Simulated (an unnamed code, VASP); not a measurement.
**Cu in VASP and in the unnamed code**

INCAR

```
ALGO = Normal
EDIFF = 1E-7
EDIFFG = -0.04
ENCUT = 820
GGA = PE
GGA_COMPAT = F
IBRION = 2
ISIF = 3
ISMEAR = 0
LASPH = T
LCHARG = F
LREAL = F
LWAVE = F
NELM = 120
NELMIN = 4
NSW = 90
PREC = Accurate
SIGMA = 0.1
```

File KPOINTS:

```
k-points
0
Gamma
  6 6 6
```

POSCAR

```
Cu
1.0
    4.2199435286      0.0000000000      0.0000000000
   -2.1099717643      3.6545782983      0.0000000000
    0.0000000000      0.0000000000      2.5870088588
Cu
3
Direct
    0.0000000000      0.0000000000      0.0000000000
    0.3333333333      0.6666666667      0.5000000000
    0.6666666667      0.3333333333      0.5000000000
```

Input for the unnamed code:

```yaml
crystal:
  lattice:
    - [4.2199435286, 0.0, 0.0]
    - [-2.1099717643, 3.6545782983, 0.0]
    - [0.0, 0.0, 2.5870088588]
  atoms:
    - { symbol: Cu, position: [0.0, 0.0, 0.0] }
    - { symbol: Cu, position: [0.3333333333, 0.6666666667, 0.5] }
    - { symbol: Cu, position: [0.6666666667, 0.3333333333, 0.5] }
basis:
  ecutwfc: 420
kpoints:
  mp_grid: { grid: [6, 6, 6] }
hamiltonian:
  xc: pbe
scf:
  occupations: { method: gaussian, width: 0.1 }
  lower_state_search: "off"
output:
  forces: true
  stress: true
  eigenvalues: true
relax:
  adjacent_minimum: "off"
  f_tol: 0.04
  max_steps: 70
  cell: { stress_tol: 0.4 }
```

Alike in both runs: task relaxation of cell and atoms; functional PBE; k mesh 6 × 6 × 6; occupations gaussian, width 0.1 eV; no spin polarisation.

|  | VASP | unnamed code |
| --- | --- | --- |
| version | VASP 6.6.1 | unnamed code |
| potentials or method | VASP PAW PBE potentials, release 64 (Cu_sv_GW) | scalar-relativistic, plane waves, PAW |
| plane-wave cutoff (eV) | 820 | 420 |
| valence electrons in the cell | 57 | 57 |

|  | VASP | unnamed code | unnamed code less VASP |
| --- | --- | --- | --- |
| gap on the k mesh at the Fermi level, each at its own relaxed structure (eV) | none | none | - |
| relaxed volume (Å³/atom) | 12.17 | 12.20 | +0.034 |
| relaxed length of the cell vector where the two differ most in proportion (Å) | 4.146 | 4.155 | +0.0090 |

A gap of «none» marks a metal or a gap that the smearing closes.

The k mesh is coarse, so the values compare programs but aren't converged.
